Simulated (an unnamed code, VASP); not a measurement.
**One calculation of BiB2P, two programs**

The input INCAR:

```
SYSTEM = BiB2P
PREC     = Accurate       ! precision mode
ENCUT    = 520            ! plane-wave cutoff, eV
EDIFF    = 1E-6           ! SCF threshold, eV
ISMEAR   = -1             ! smearing method
SIGMA    = 0.02           ! smearing width, eV
LREAL    = .False.        ! projectors in reciprocal space
LASPH    = .True.         ! aspherical terms in the spheres
NELM     = 100            ! most SCF steps
ALGO     = Normal         ! electronic algorithm
ISIF     = 2              ! what is computed and relaxed
LWAVE    = .False.        ! write WAVECAR
LCHARG   = .True.         ! write CHGCAR
GGA      = PE             ! functional
LELF     = .True.         ! ELF
LVHAR    = .True.       
NBANDS   = 21             ! bands
```

Contents of KPOINTS:

```
Automatic mesh
0
Gamma
  6 6 4
  0 0 0
```

Contents of POSCAR:

```
BiB2P
1.0
    3.4785901565      0.0000000000      0.0000000000
    0.0000000000      3.4785901565      0.0000000000
    0.0000000000      0.0000000000      5.0514028888
P B Bi
1 2 1
Direct
    0.0000000000      0.0000000000      0.0000000000
    0.0000000000      0.5000000000      0.7962555036
    0.5000000000      0.0000000000      0.2037444964
    0.5000000000      0.5000000000      0.5000000000
```

Input for the unnamed code:

```yaml
crystal:
  lattice:
    - [3.4785901565, 0.0, 0.0]
    - [0.0, 3.4785901565, 0.0]
    - [0.0, 0.0, 5.0514028888]
  atoms:
    - { symbol: P, position: [0.0, 0.0, 0.0] }
    - { symbol: B, position: [0.0, 0.5, 0.7962555036] }
    - { symbol: Bi, position: [0.5, 0.5, 0.5] }
    - { symbol: B, position: [0.5, 0.0, 0.2037444964] }
kpoints:
  mp_grid: { grid: [6, 6, 4] }
hamiltonian:
  xc: pbe
scf:
  occupations: { method: fermi_dirac, width: 0.02 }
  n_extra_bands: 5
output:
  forces: true
  stress: true
  eigenvalues: true
```

Alike in both runs: task single point; functional PBE; k mesh 6 × 6 × 4; occupations fermi-dirac, width 0.02 eV; no spin polarisation.

|  | VASP | unnamed code |
| --- | --- | --- |
| version | VASP 6.6.1 | unnamed code |
| potentials or method | VASP PAW PBE potentials, release 64 (P, B, Bi_d) | plane waves, PAW |
| plane-wave cutoff (eV) | 520 | 420 |
| valence electrons in the cell | 26 | 26 |

VASP gave:

| Item | Value |
| --- | --- |
| pressure (GPa) | 3.5 |
| rms of the force components (eV/Å) | 0.035 |

Which values does the unnamed code return?

Pressure (GPa): 3.6; rms of the force components (eV/Å): 0.033.

Neither program's run includes spin-orbit coupling.

Time and hardware:

- unnamed code: 1.7 s of wall time on 2 threads of an Intel Xeon Platinum 8375C (Ice Lake), started by `dft run input.yaml --threads 2 --pin off --max-ram 2764MiB --backend cpu --events-out ev --progress --plain --runs-dir out`.

Each time is that of a single run on a host shared with other jobs, which can slow it. A run may also have computed things that aren't shown. The unnamed code was a development build. These times show the scale of the cost.
